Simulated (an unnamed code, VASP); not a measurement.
## AlRu: VASP beside the unnamed code

The input POSCAR:

```
AlRu
1.0
    2.9916000000      0.0000000000      0.0000000000
    0.0000000000      2.9916000000      0.0000000000
    0.0000000000      0.0000000000      2.9916000000
Ru Al
1 1
Direct
    0.5000000000      0.5000000000      0.5000000000
    0.0000000000      0.0000000000      0.0000000000
```

Contents of INCAR.step1:

```
  ALGO = Normal
  EDIFF = 1E-5
  ENCUT = 550
  GGA = PE
  GGA_COMPAT = False
  ISMEAR = -1
  LASPH = True
  LCHARG = False
  LREAL = False
  LWAVE = True
  NBANDS = 16
  NELM = 120
  PREC = Accurate
  SIGMA = 0.05
```

File INCAR.step2:

```
  ALGO = Normal
  EDIFF = 1E-6
  ENCUT = 550
  GGA_COMPAT = False
  ISIF = 2
  ISMEAR = -1
  ISTART = 1
  LASPH = True
  LCHARG = False
  LMIXTAU = True
  LREAL = False
  LWAVE = False
  METAGGA = R2SCAN
  NBANDS = 16
  NELM = 120
  PREC = Accurate
  SIGMA = 0.05
```

File KPOINTS:

```
k-points
0
Gamma
  9 9 9
```

The input input.yaml:

```yaml
crystal:
  lattice:
    - [2.9916, 0.0, 0.0]
    - [0.0, 2.9916, 0.0]
    - [0.0, 0.0, 2.9916]
  atoms:
    - { symbol: Ru, position: [0.5, 0.5, 0.5] }
    - { symbol: Al, position: [0.0, 0.0, 0.0] }
kpoints:
  mp_grid: { grid: [9, 9, 9] }
  band_path:
    path:
      - [0.0, 0.0, 0.0]
      - [0.0, 0.5, 0.0]
      - [0.5, 0.5, 0.0]
      - [0.0, 0.0, 0.0]
      - [0.5, 0.5, 0.5]
      - [0.0, 0.5, 0.0]
    npoints: 12
scf:
  occupations: { method: fermi_dirac, width: 0.05 }
hamiltonian:
  xc: r2scan
  pseudopotentials: { kind: all_electron, lapw: { basis_error: 0.001 } }
output:
  forces: true
  stress: true
  eigenvalues: true
```

Alike in both runs: functional r2SCAN; k mesh 9 × 9 × 9; occupations fermi-dirac, width 0.05 eV; no spin polarisation.

|  | VASP | unnamed code |
| --- | --- | --- |
| version | VASP 6.6.1 | unnamed code |
| potentials or method | VASP PAW PBE potentials, release 64 (Ru_pv, Al), cutoff 550 eV | all-electron LAPW, scalar-relativistic |
| task | single point | band structure |

|  | VASP | unnamed code | unnamed code less VASP |
| --- | --- | --- | --- |
| gap on the k mesh at the Fermi level (eV) | none | none | - |
| pressure (GPa) | -1.9 | -1.9 | +0.01 |

VASP's potentials were made for PBE, not for r2SCAN. A gap of «none» marks a metal or a gap that the smearing closes. The unnamed code ran all-electron here, and VASP with PAW potentials.

Time and hardware:

|  | VASP | unnamed code |
| --- | --- | --- |
| wall time | not given | 11 s |
| run on | 1 core | 1 thread |
| processor | Intel Xeon Platinum 8259CL (Skylake/Cascade Lake) | AMD EPYC 7R43 (Zen 3) |
| launch command | `mpirun -np 1 vasp_std > vasp.out` | `dft run input.yaml --threads 1 --pin off --max-ram 3072MiB --backend cpu --events-out ev --progress --plain --runs-dir out` |

Each time is that of a single run on a host shared with other jobs, which can slow it. A time includes anything else that the run computed. The unnamed code was a development build.
